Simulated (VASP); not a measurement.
# Zr2Si2C in VASP: further runs

The runs below take Zr2Si2C through single point, with PBE.

Everything below comes from runs of VASP 6.6.1. Logs are shortened: lines on timing, memory, paths and dates and some standing lists are left out, and cuts for length are marked.

### Step 1. The cell of the first run

It takes space group Pm (No. 6, monoclinic). Conventional cell: a = 4.533 Å, b = 3.183 Å, c = 5.494 Å, α = 90.00°, β = 101.31°, γ = 90.00°. Zr (site symmetry m) has 2 C at 2.49 Å and 6 Si at 2.69 to 2.91 Å and 2 Zr at 3.18 Å within 3.3 Å. Zr (site symmetry m) has 2 C at 2.54 to 2.61 Å and 6 Si at 2.75 to 2.83 Å and 4 Zr at 3.18 to 3.47 Å within 3.5 Å. Si (site symmetry m) has 2 C at 1.93 Å and 6 Zr at 2.69 to 2.91 Å within 3.0 Å. Si (site symmetry m) has 1 C at 1.91 Å within 2.5 Å. Within 2.7 Å of C (site symmetry m) lie 3 Si at 1.91 to 1.93 Å and 4 Zr at 2.49 to 2.61 Å.

### Step 2. Single point, PBE

Input file INCAR:

```
PREC = Accurate
ENCUT = 520
EDIFF = 1E-6
ISMEAR = 0
SIGMA = 0.1
LREAL = False
LASPH = True
NELM = 80
ALGO = Normal
ISIF = 2
LWAVE = False
LCHARG = False
GGA = PE
NBANDS = 26
```

Input file KPOINTS:

```
Automatic mesh
0
Gamma
  4 6 4
```

Input file POSCAR:

```
Zr2Si2C
1.0
    4.5332251423      0.0000000000      0.0000000000
    0.0000000000      3.1830260542      0.0000000000
   -1.0770826939      0.0000000000      5.3870889844
Zr Si C
2 2 1
Direct
    0.0789473108      0.5000000000      0.2266034491
    0.4663989302      0.0000000000      0.7545867519
    0.9595616222      0.5000000000      0.7277228990
    0.5738833207      0.0000000000      0.2645375703
    0.9212088161      0.0000000000      0.5265493298
```

Potentials or basis: VASP PAW PBE potentials, release 64 (Zr_sv, Si, C).

Command:

```bash
> cat potpaw_PBE.64/Zr_sv/POTCAR potpaw_PBE.64/Si/POTCAR potpaw_PBE.64/C/POTCAR > POTCAR
> mpirun -np 1 vasp_std > vasp.out
```

OUTCAR:

```text
PREC = Accurate
   ENCUT = 520
   EDIFF = 1E-6
   ISMEAR = 0
   LREAL = False
   LASPH = True
   NELM = 80
   ISIF = 2
   GGA = PE

 ion  position               nearest neighbor table
   1  0.079  0.500  0.227-   5 2.49   5 2.49   3 2.69   4 2.73   4 2.73   4 2.83   4 2.83   3 2.91
                             2 3.47   2 3.47   2 3.76   2 3.76   2 3.76   2 3.76
   2  0.466  0.000  0.755-   5 2.54   5 2.61   4 2.75   3 2.77   3 2.77   3 2.78   3 2.78   4 2.83
                             1 3.47   1 3.47   1 3.76   1 3.76   1 3.76   1 3.76
   3  0.960  0.500  0.728-   5 1.93   5 1.93   1 2.69   2 2.77   2 2.77   2 2.78   2 2.78   1 2.91

   4  0.574  0.000  0.265-   5 1.91   1 2.73   1 2.73   2 2.75   2 2.83   1 2.83   1 2.83
   5  0.921  0.000  0.527-   4 1.91   3 1.93   3 1.93   1 2.49   1 2.49   2 2.54   2 2.61

  LATTYP: Found a simple monoclinic cell.
 ALAT       =     4.5332251423
 B/A-ratio  =     0.7021548576
 C/A-ratio  =     1.2118764211
 COS(beta)  =    -0.1960574833

  Lattice vectors:

 A1 = (   4.5332251423,   0.0000000000,   0.0000000000)
 A2 = (   0.0000000000,   3.1830260542,   0.0000000000)
 A3 = (  -1.0770826939,   0.0000000000,   5.3870889844)

Analysis of symmetry for initial positions (statically):
=====================================================================
 Subroutine PRICEL returns:
 Original cell was already a primitive cell.

 Routine SETGRP: Setting up the symmetry group for a
 simple monoclinic supercell.

 Subroutine GETGRP returns: Found  2 space group operations
 (whereof  2 operations were pure point group operations)
 out of a pool of  4 trial point group operations.

The static configuration has the point symmetry C_1h.

Analysis of symmetry for dynamics (positions and initial velocities):
=====================================================================
 Subroutine PRICEL returns:
 Original cell was already a primitive cell.

 Routine SETGRP: Setting up the symmetry group for a
 simple monoclinic supercell.

 Subroutine GETGRP returns: Found  2 space group operations
 (whereof  2 operations were pure point group operations)
 out of a pool of  4 trial point group operations.

The dynamic configuration has the point symmetry C_1h.

 Subroutine INISYM returns: Found  2 space group operations
 (whereof  2 operations are pure point group operations),
 and found     1 'primitive' translations

----------------------------------------------------------------------------------------

                                     Primitive cell

  volume of cell :      77.7323

  direct lattice vectors                    reciprocal lattice vectors
     4.533225142  0.000000000  0.000000000     0.220593500  0.000000000  0.044104978
     0.000000000  3.183026054  0.000000000     0.000000000  0.314166451  0.000000000
    -1.077082694  0.000000000  5.387088984     0.000000000  0.000000000  0.185629011

  length of vectors
     4.533225142  3.183026054  5.493708661     0.224959421  0.314166451  0.185629011

  position of ions in fractional coordinates (direct lattice)
     0.078947311  0.500000000  0.226603449
     0.466398930  0.000000000  0.754586752
     0.959561622  0.500000000  0.727722899
     0.573883321  0.000000000  0.264537570
     0.921208816  0.000000000  0.526549330

  ion indices of the primitive-cell ions
   primitive index   ion index
                 1           1
                 2           2
                 3           3
                 4           4
                 5           5

----------------------------------------------------------------------------------------

 KPOINTS: Automatic mesh

Automatic generation of k-mesh.
 Grid dimensions read from file:
 generate k-points for:    4    6    4

 Generating k-lattice:

  Cartesian coordinates                     Fractional coordinates (reciprocal lattice)
     0.055148375  0.000000000  0.011026244     0.250000000  0.000000000  0.000000000
     0.000000000  0.052361075  0.000000000     0.000000000  0.166666667  0.000000000
     0.000000000  0.000000000  0.046407253     0.000000000  0.000000000  0.250000000

  Length of vectors
     0.056239855  0.052361075  0.046407253

  Shift w.r.t. Gamma in fractional coordinates (k-lattice)
     0.000000000  0.000000000  0.000000000

 Subroutine IBZKPT returns following result:
 ===========================================

 Found     40 irreducible k-points:

 Following reciprocal coordinates:
            Coordinates               Weight
  0.000000  0.000000  0.000000      1.000000
  0.250000  0.000000 -0.000000      2.000000
  0.500000  0.000000 -0.000000      1.000000
  0.000000  0.166667  0.000000      2.000000
  0.250000  0.166667 -0.000000      4.000000
  0.500000  0.166667 -0.000000      2.000000
[... 16 lines left out ...]
  0.500000  0.333333  0.250000      4.000000
 -0.250000  0.333333  0.250000      4.000000
 [... further k-points ...]
   k-points           NKPTS =     40   k-points in BZ     NKDIM =     40   number of bands    NBANDS=     26
   number of dos      NEDOS =    301   number of ions     NIONS =      5
   total plane-waves  NPLWV =  36288
   dimension x,y,z NGX =    36 NGY =   24 NGZ =   42
   dimension x,y,z NGXF=    72 NGYF=   48 NGZF=   84
   ions per type =               2   2   1
   NGX,Y,Z   is equivalent  to a cutoff of  13.20, 12.53, 12.71 a.u.
   NGXF,Y,Z  is equivalent  to a cutoff of  26.40, 25.07, 25.42 a.u.
 SYSTEM =  unknown system
   PREC   = accura    normal or accurate (medium, high low for compatibility)
   ISTART =      0    job   : 0-new  1-cont  2-samecut
   ICHARG =      2    charge: 1-file 2-atom 10-const
   ISPIN  =      1    spin polarized calculation?
   LNONCOLLINEAR =      F non collinear calculations
   LSORBIT =      F    spin-orbit coupling
   LASPH  =      T    aspherical Exc in radial PAW
   ENCUT  =  520.0 eV  38.22 Ry    6.18 a.u.   8.43  5.92 10.21*2*pi/ulx,y,z
   NELM   =     80;   NELMIN=  2; NELMDL= -5     # of ELM steps
   EDIFF  = 0.1E-05   stopping-criterion for ELM
   LREAL  =      F    real-space projection
   EDIFFG = 0.1E-04   stopping-criterion for IOM
   NSW    =      0    number of steps for IOM
   IBRION =     -1    ionic relax: 0-MD 1-quasi-New 2-CG
   NFREE  =      0    steps in history (QN), initial steepest desc. (CG)
   ISIF   =      2    stress and relaxation
   ISYM   =      2    0-nonsym 1-usesym 2-fastsym
   POTIM  = 0.5000    time-step for ionic-motion
   TEBEG  =    0.0;   TEEND  =   0.0 temperature during run
   PSTRESS=    0.0 pullay stress
   NELECT =      36.0000    total number of electrons
   NUPDOWN=      -1.0000    fix difference up-down
   EMIN   =  10.00;   EMAX   =-10.00  energy-range for DOS
   EFERMI =   0.00;   METHOD = LEGACY
   ISMEAR =     0;   SIGMA  =   0.10  broadening in eV -4-tet -1-fermi 0-gaus
   EFERMI_NEDOS =   21; number of points for ismear=-14 and -15
   IALGO  =     38    algorithm
   IMIX   =      4    mixing-type and parameters
     AMIX     =   0.40;   BMIX     =  1.00
     AMIX_MAG =   1.60;   BMIX_MAG =  1.00
  volume/ion in A,a.u.               =      15.55       104.91
  Fermi-wavevector in a.u.,A,eV,Ry     =   1.266607  2.393540 21.827726  1.604293
  Thomas-Fermi vector in A             =   2.399799
   LORBIT       =      0    0 simple, 1 ext, 2 COOP (PROOUT), +10 PAW based schemes
   GGA     = PE    functional components
   LHFCALC =     F    Hartree Fock is set to
   AEXX    =    0.0000 exact exchange contribution
   IVDW    =     0    specifies the selected vdW correction
   LEPSILON=     F    determine dielectric tensor
   LRPA    =     F    only Hartree local field effects (RPA)
 non-spin polarized calculation
 Gauss-broadening in eV      SIGMA  =   0.10
  energy-cutoff  :      520.00
  volume of cell :       77.73
 maximum number of plane-waves:      2110
 NGX is ok and might be reduce to    36

 number of electron      36.0000000 magnetization

 Free energy of the ion-electron system (eV)
  ---------------------------------------------------
  ext. energy  EPLUGINS =         0.00000000
  ---------------------------------------------------
  free energy    TOTEN  =       -39.18933668 eV

  energy without entropy =      -39.18395247  energy(sigma->0) =      -39.18664457

 E-fermi :   9.9486     XC(G=0): -11.4301

 val. band max:        9.9310158837   @ k =   0.5000   0.0000  -0.0000
 cond. band min:      10.0062680432   @ k =   0.5000   0.1667  -0.0000
 fundamental gap:      0.0752521595
 Fermi energy:         9.9485766088

 k-point     1 :       0.0000    0.0000    0.0000
  band No.  band energies     occupation
      1     -39.0589      2.00000
      2     -38.9218      2.00000
      3     -17.2900      2.00000
      4     -17.2328      2.00000
      5     -17.1073      2.00000
      6     -16.8947      2.00000
[... 18 lines left out ...]
     25      13.7143      0.00000
     26      14.1969      0.00000

 k-point     2 :       0.2500    0.0000   -0.0000
  band No.  band energies     occupation
      1     -39.0579      2.00000
      2     -38.9221      2.00000
      3     -17.3080      2.00000
      4     -17.2157      2.00000
      5     -17.1132      2.00000
      6     -16.9260      2.00000
[... 18 lines left out ...]
     25      13.3774      0.00000
     26      14.4270      0.00000

 k-point     3 :       0.5000    0.0000   -0.0000
  band No.  band energies     occupation
      1     -39.0568      2.00000
      2     -38.9224      2.00000
      3     -17.3275      2.00000
      4     -17.2018      2.00000
      5     -17.1049      2.00000
      6     -16.9665      2.00000
[... 18 lines left out ...]
     25      13.9296      0.00000
     26      13.9464      0.00000

 k-point     4 :       0.0000    0.1667    0.0000
  band No.  band energies     occupation
      1     -39.0457      2.00000
      2     -38.9090      2.00000
      3     -17.2687      2.00000
      4     -17.2006      2.00000
      5     -17.0881      2.00000
      6     -16.9317      2.00000
[... 18 lines left out ...]
     25      13.9154      0.00000
     26      14.7601      0.00000

 k-point     5 :       0.2500    0.1667   -0.0000
  band No.  band energies     occupation
      1     -39.0449      2.00000
      2     -38.9092      2.00000
      3     -17.2880      2.00000
      4     -17.1868      2.00000
      5     -17.0943      2.00000
      6     -16.9443      2.00000
[... 18 lines left out ...]
     25      13.7692      0.00000
     26      14.1909      0.00000

 k-point     6 :       0.5000    0.1667   -0.0000
  band No.  band energies     occupation
      1     -39.0440      2.00000
      2     -38.9094      2.00000
      3     -17.3077      2.00000
      4     -17.1759      2.00000
      5     -17.0903      2.00000
      6     -16.9743      2.00000
[... 427 lines left out ...]
 k-point    21 :       0.0000    0.3333    0.2500
  band No.  band energies     occupation
      1     -39.0190      2.00000
      2     -38.8836      2.00000
      3     -17.2374      2.00000
      4     -17.2208      2.00000
      5     -17.1958      2.00000
      6     -17.0704      2.00000
[... 18 lines left out ...]
     25      13.6439      0.00000
     26      14.7767      0.00000

 k-point    22 :       0.2500    0.3333    0.2500
  band No.  band energies     occupation
      1     -39.0185      2.00000
      2     -38.8835      2.00000
      3     -17.2636      2.00000
      4     -17.2186      2.00000
      5     -17.2005      2.00000
      6     -17.0690      2.00000
[... 18 lines left out ...]
     25      13.4216      0.00000
     26      14.1669      0.00000

 k-point    23 :       0.5000    0.3333    0.2500
  band No.  band energies     occupation
      1     -39.0182      2.00000
      2     -38.8832      2.00000
      3     -17.2816      2.00000
      4     -17.2052      2.00000
      5     -17.1863      2.00000
      6     -17.0864      2.00000
[... 18 lines left out ...]
     25      13.7276      0.00000
     26      14.6649      0.00000

 k-point    24 :      -0.2500    0.3333    0.2500
  band No.  band energies     occupation
      1     -39.0187      2.00000
      2     -38.8833      2.00000
      3     -17.2554      2.00000
      4     -17.2072      2.00000
      5     -17.1798      2.00000
      6     -17.0958      2.00000
[... 18 lines left out ...]
     25      13.6071      0.00000
     26      14.4191      0.00000

 [... further k-points ...]

------------------------ aborting loop because EDIFF is reached ----------------------------------------

  FORCE on cell =-STRESS in cart. coord.  units (eV):
  Direction    XX          YY          ZZ          XY          YZ          ZX
  --------------------------------------------------------------------------------------
  -------------------------------------------------------------------------------------
  Total       -0.0314306     -0.0713381      0.0423691      0.0000000      0.0000000     -0.0326167
  in kB       -0.6478318     -1.4703834      0.8732886      0.0000000      0.0000000     -0.6722774
  external PRESSURE =      -0.4149755 kB  Pullay stress =       0.0000000 kB

 VOLUME and BASIS-vectors are now :
 -----------------------------------------------------------------------------
  energy-cutoff  :      520.00
  volume of cell :       77.73
      direct lattice vectors                 reciprocal lattice vectors
     4.533225142  0.000000000  0.000000000     0.220593500  0.000000000  0.044104978
     0.000000000  3.183026054  0.000000000     0.000000000  0.314166451  0.000000000
    -1.077082694  0.000000000  5.387088984     0.000000000  0.000000000  0.185629011

 POSITION                                       TOTAL-FORCE (eV/Angst)
 -----------------------------------------------------------------------------------
      0.11382      1.59151      1.22073        -0.046464      0.000000     -0.030958
      1.30154      0.00000      4.06503         0.011723      0.000000      0.088683
      3.56609      1.59151      3.92031         0.008325      0.000000     -0.007228
      2.31661      0.00000      1.42509         0.052544      0.000000     -0.026899
      3.60891      0.00000      2.83657        -0.026128      0.000000     -0.023598
 -----------------------------------------------------------------------------------
    total drift:                                0.000072      0.000000      0.000045

  FREE ENERGIE OF THE ION-ELECTRON SYSTEM (eV)
  ---------------------------------------------------
  free  energy   TOTEN  =       -39.1893366815 eV

  energy  without entropy=      -39.1839524682  energy(sigma->0) =      -39.18664457
```

It took 26 s on 1 thread of Intel Xeon 6975P-C (Granite Rapids), shared host; peak memory 0.22 GiB.

What came out:

```yaml
Free_energy: -39.1893 eV
Pressure: 0.0 GPa
Largest_force: 0.089 eV/Å
Band_gap_on_the_k_mesh: zero (bands 18 and 19 overlap by 0.34 eV)
```

Forces on the atoms (eV/Å):
```
Zr  -0.046  0.000 -0.031
Zr   0.012  0.000  0.089
Si   0.008  0.000 -0.007
Si   0.053  0.000 -0.027
C   -0.026  0.000 -0.024
```

Stress tensor (GPa, compression positive):
```
-0.06  0.00 -0.07
 0.00 -0.15  0.00
-0.07  0.00  0.09
```

[end of part 1 of 2]

The gap in the log of VASP goes by the Fermi energy; the results here count the filled bands.